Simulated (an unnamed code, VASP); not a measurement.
One calculation of Ti, two programs

The input INCAR:

```
SYSTEM = Ti
ALGO = Normal
EDIFF = 1E-7
ENCUT = 520
GGA = PS
ISIF = 2
ISMEAR = 0
LASPH = .True.
LCHARG = .False.
LREAL = .False.
LWAVE = .False.
NBANDS = 12
NELM = 80
PREC = Accurate
SIGMA = 0.15
```

File KPOINTS:

```
k-points
0
Gamma
  20 20 20
  0 0 0
```

POSCAR

```
Ti
1.0
   -1.6163850000      1.6163850000      1.6410000000
    1.6163850000     -1.6163850000      1.6410000000
    1.6163850000      1.6163850000     -1.6410000000
Ti
1
Direct
    0.0000000000      0.0000000000      0.0000000000
```

Input for the unnamed code:

```yaml
crystal:
  lattice:
    - [-1.616385, 1.616385, 1.641]
    - [1.616385, -1.616385, 1.641]
    - [1.616385, 1.616385, -1.641]
  atoms:
    - { symbol: Ti, position: [0.0, 0.0, 0.0] }
basis:
  ecutwfc: 420
kpoints:
  mp_grid: { grid: [20, 20, 20] }
hamiltonian:
  xc: pbesol
scf:
  occupations: { method: gaussian, width: 0.15 }
output:
  forces: true
  stress: true
  eigenvalues: true
```

Change from the starting cell: strain -0.015 along x and y, +0.000 along z, atoms carried along.

Alike in both runs: task single point; functional PBEsol; k mesh 20 × 20 × 20; occupations gaussian, width 0.15 eV; no spin polarisation.

|  | VASP | unnamed code |
| --- | --- | --- |
| version | VASP 6.6.1 | unnamed code |
| potentials or method | VASP PAW PBE potentials, release 64 (Ti_sv) | scalar-relativistic, plane waves, PAW |
| plane-wave cutoff (eV) | 520 | 420 |
| valence electrons in the cell | 12 | 12 |

|  | VASP | unnamed code | unnamed code less VASP |
| --- | --- | --- | --- |
| gap on the k mesh at the Fermi level (eV) | none | none | - |
| pressure (GPa) | -4.0 | -3.8 | +0.22 |
| traceless stress, the component that is largest in VASP (GPa) | 0.24 | 0.24 | 0.000 |

VASP's potentials were made for PBE, not for PBEsol. A gap of «none» marks a metal or a gap that the smearing closes.

Cost of the runs:

- unnamed code: 2 s of wall time on 1 thread of an AMD EPYC 9R45 (Zen 5), started by `dft run input.yaml --threads 1 --pin off --max-ram 2560MiB --backend cpu --events-out ev --progress --plain --runs-dir out`.

Each run was timed once on a host shared with other jobs, which can slow it. A run may also have computed things that aren't shown. The unnamed code was a development build. These times show the scale of the cost.
